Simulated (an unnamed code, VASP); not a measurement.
SiC in VASP and in the unnamed code

```
Si C
1.0
     3.13583    0.00000    0.00000
    -1.56792    2.71571    0.00000
     0.00000    0.00000    5.14764
Si C
2 2
Direct
  0.33333 0.66667 0.00460
  0.66667 0.33333 0.50460
  0.33333 0.66667 0.38040
  0.66667 0.33333 0.88040
```

Alike in both runs: task relaxation of the atoms; functional r2SCAN; k mesh 12 × 12 × 6; occupations fermi-dirac, width 0.02 eV; no spin polarisation.

```csv
,VASP,unnamed code
version,VASP 6.6.1,unnamed code
potentials or method,"VASP PAW PBE potentials, release 64 (Si, C)",PAW plane waves
plane-wave cutoff (eV),520,500
valence electrons in the cell,16,16
```

```csv
,VASP,unnamed code,unnamed code less VASP
"gap on the k mesh at the Fermi level, each at its own relaxed structure (eV)",2.75,2.73,-0.012
```

VASP's potentials were made for PBE, not for r2SCAN. The unnamed code's warnings: stress scf threshold loose.

Time and hardware:

- unnamed code: 17 s of wall time on 2 threads of an Arm Neoverse V1, started by `dft run input.yaml --threads 2 --pin off --max-ram 5632MiB --backend cpu --events-out ev --progress --plain --runs-dir out`.

Each time is that of a single run on a shared host, so it is rough. The unnamed code's time covers its whole relaxation, of 2 steps. The unnamed code was a development build.
